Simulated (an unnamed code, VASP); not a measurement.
BaY in VASP and in the unnamed code

Contents of INCAR:

```
PREC     = Accurate       # precision mode
ENCUT    = 600            # plane-wave cutoff, eV
EDIFF    = 1E-7           # SCF threshold, eV
ISMEAR   = 0              # smearing method
SIGMA    = 0.1            # smearing width, eV
LREAL    = F              # projectors in reciprocal space
LASPH    = T              # aspherical terms in the spheres
NELM     = 80             # most SCF steps
ALGO     = Normal         # electronic algorithm
ISIF     = 3              # what is computed and relaxed
LWAVE    = F              # write WAVECAR
LCHARG   = F              # write CHGCAR
GGA      = PE             # functional
IBRION   = 2              # ionic algorithm
NSW      = 90             # ionic steps
EDIFFG   = -0.04          # ionic threshold
```

Contents of KPOINTS:

```
Automatic mesh
0
Gamma
  4 4 4
```

File POSCAR:

```
BaY
1.0
    0.0000000000      4.1055190176      4.1055190176
    4.1055190176      0.0000000000      4.1055190176
    4.1055190176      4.1055190176      0.0000000000
Ba Y
2 2
Direct
    0.5000000000      0.5000000000      0.5000000000
    0.7500000000      0.7500000000      0.7500000000
    0.0000000000      0.0000000000      0.0000000000
    0.2500000000      0.2500000000      0.2500000000
```

Input for the unnamed code:

```yaml
crystal:
  lattice:
    - [0.0, 4.1055190176, 4.1055190176]
    - [4.1055190176, 0.0, 4.1055190176]
    - [4.1055190176, 4.1055190176, 0.0]
  atoms:
    - { symbol: Ba, position: [0.5, 0.5, 0.5] }
    - { symbol: Ba, position: [0.75, 0.75, 0.75] }
    - { symbol: "Y", position: [0.0, 0.0, 0.0] }
    - { symbol: "Y", position: [0.25, 0.25, 0.25] }
basis:
  ecutwfc: 420
kpoints:
  mp_grid: { grid: [4, 4, 4] }
hamiltonian:
  xc: pbe
scf:
  occupations: { method: gaussian, width: 0.1 }
  lower_state_search: "off"
output:
  forces: true
  stress: true
  eigenvalues: true
relax:
  adjacent_minimum: "off"
  f_tol: 0.04
  max_steps: 70
  cell: { stress_tol: 0.4 }
```

Alike in both runs: task relaxation of cell and atoms; functional PBE; k mesh 4 × 4 × 4; occupations gaussian, width 0.1 eV; no spin polarisation.

|  | VASP | unnamed code |
| --- | --- | --- |
| version | VASP 6.6.1 | unnamed code |
| potentials or method | VASP PAW PBE potentials, release 64 (Ba_sv, Y_sv) | scalar-relativistic, plane waves, PAW |
| plane-wave cutoff (eV) | 600 | 420 |
| valence electrons in the cell | 42 | 42 |

```csv
,VASP,unnamed code,unnamed code less VASP
"gap on the k mesh at the Fermi level, each at its own relaxed structure (eV)",none,none,-
relaxed volume (Å³/atom),43.53,42.48,-1.052
relaxed length of the cell vector where the two differ most in proportion (Å),6.268,6.217,-0.0509
```

A gap of «none» marks a metal or a gap that the smearing closes.

Neither program's run includes spin-orbit coupling. Noted on VASP's run: the volume moved by over 15 %.

Run times:

|  | VASP | unnamed code |
| --- | --- | --- |
| wall time | not given | 11 s |
| run on | 1 core | 1 thread |
| processor | Intel Xeon 6975P-C (Granite Rapids) | Arm Neoverse V1 |
| launch command | `mpirun -np 1 vasp_std > vasp.out` | `dft run input.yaml --threads 1 --pin off --max-ram 2560MiB --backend cpu --events-out ev --progress --plain --runs-dir out` |

Each time is that of a single run on a host shared with other jobs, which can slow it. The unnamed code's time covers its whole relaxation, of 4 steps. The unnamed code was a development build.
